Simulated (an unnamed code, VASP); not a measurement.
One calculation of SrO, two programs

POSCAR

```
SrO
1.0
    4.2700192634      0.0000000000      0.0000000000
   -2.1350096317      3.6979451568      0.0000000000
    0.0000000000      0.0000000000      5.1444718180
Sr O
2 2
Direct
    0.3333333333      0.6666666667      0.9375000000
    0.6666666667      0.3333333333      0.4375000000
    0.3333333333      0.6666666667      0.4375000000
    0.6666666667      0.3333333333      0.9375000000
```

INCAR.step1

```
SYSTEM = SrO
PREC     = Accurate       ! precision mode
ENCUT    = 520            ! plane-wave cutoff, eV
ISMEAR   = 0              ! smearing method
SIGMA    = 0.01           ! smearing width, eV
LREAL    = .FALSE.        ! projectors in reciprocal space
LASPH    = .TRUE.         ! aspherical terms in the spheres
NELM     = 60             ! most SCF steps
NBANDS   = 24             ! bands
GGA      = PE             ! functional
ALGO     = Normal         ! electronic algorithm
EDIFF    = 1E-4           ! SCF threshold, eV
LWAVE    = .TRUE.         ! write WAVECAR
LCHARG   = .FALSE.        ! write CHGCAR
```

INCAR.step2

```
SYSTEM = SrO
PREC     = Accurate       ! precision mode
ENCUT    = 520            ! plane-wave cutoff, eV
EDIFF    = 1E-6           ! SCF threshold, eV
ISMEAR   = 0              ! smearing method
SIGMA    = 0.01           ! smearing width, eV
LREAL    = .FALSE.        ! projectors in reciprocal space
LASPH    = .TRUE.         ! aspherical terms in the spheres
NELM     = 60             ! most SCF steps
ALGO     = Normal         ! electronic algorithm
ISIF     = 2              ! what is computed and relaxed
LWAVE    = .FALSE.        ! write WAVECAR
LCHARG   = .FALSE.        ! write CHGCAR
METAGGA  = R2SCAN         ! meta-GGA
LMIXTAU  = .TRUE.       
NBANDS   = 24             ! bands
ISTART   = 1
```

File KPOINTS:

```
Automatic mesh
0
G
  12 12 6
  0 0 0
```

Input for the unnamed code:

```yaml
crystal:
  lattice:
    - [4.2700192634, 0.0, 0.0]
    - [-2.1350096317, 3.6979451568, 0.0]
    - [0.0, 0.0, 5.144471818]
  atoms:
    - { symbol: Sr, position: [0.3333333333, 0.6666666667, 0.9375] }
    - { symbol: Sr, position: [0.6666666667, 0.3333333333, 0.4375] }
    - { symbol: O, position: [0.3333333333, 0.6666666667, 0.4375] }
    - { symbol: O, position: [0.6666666667, 0.3333333333, 0.9375] }
kpoints:
  mp_grid: { grid: [12, 12, 6] }
  band_path:
    path:
      - [0.0, 0.0, 0.0]
      - [0.5, 0.0, 0.0]
      - [0.3333333333, 0.3333333333, 0.0]
      - [0.0, 0.0, 0.5]
      - [0.5, 0.0, 0.5]
      - [0.3333333333, 0.3333333333, 0.5]
    npoints: 1
hamiltonian:
  xc: r2scan
scf:
  occupations: { method: fixed }
  n_extra_bands: 5
output:
  forces: true
  stress: true
  eigenvalues: true
```

Alike in both runs: task single point; functional r2SCAN; k mesh 12 × 12 × 6; no spin polarisation.

|  | VASP | unnamed code |
| --- | --- | --- |
| version | VASP 6.6.1 | unnamed code |
| potentials or method | VASP PAW PBE potentials, release 64 (Sr_sv, O) | plane waves, PAW |
| plane-wave cutoff (eV) | 520 | 500 |
| occupations | gaussian, width 0.01 eV | fixed |
| valence electrons in the cell | 32 | 32 |

The unnamed code gave:

```
gap on the k mesh at the Fermi level (eV) : 3.03
pressure (GPa)                            : 0.0
```

Estimate VASP's values.

gap on the k mesh at the Fermi level (eV): 3.02; pressure (GPa): 0.5.

VASP's potentials were made for PBE, not for r2SCAN.

How long it took:

- unnamed code: 11 s of wall time on 2 threads of an Arm Neoverse V1, started by `dft run input.yaml --threads 2 --pin off --max-ram 2211MiB --backend cpu --events-out ev --progress --plain --runs-dir out`.

Each time is that of a single run on a shared host, so it is rough. A time includes anything else that the run computed. The unnamed code was a development build.
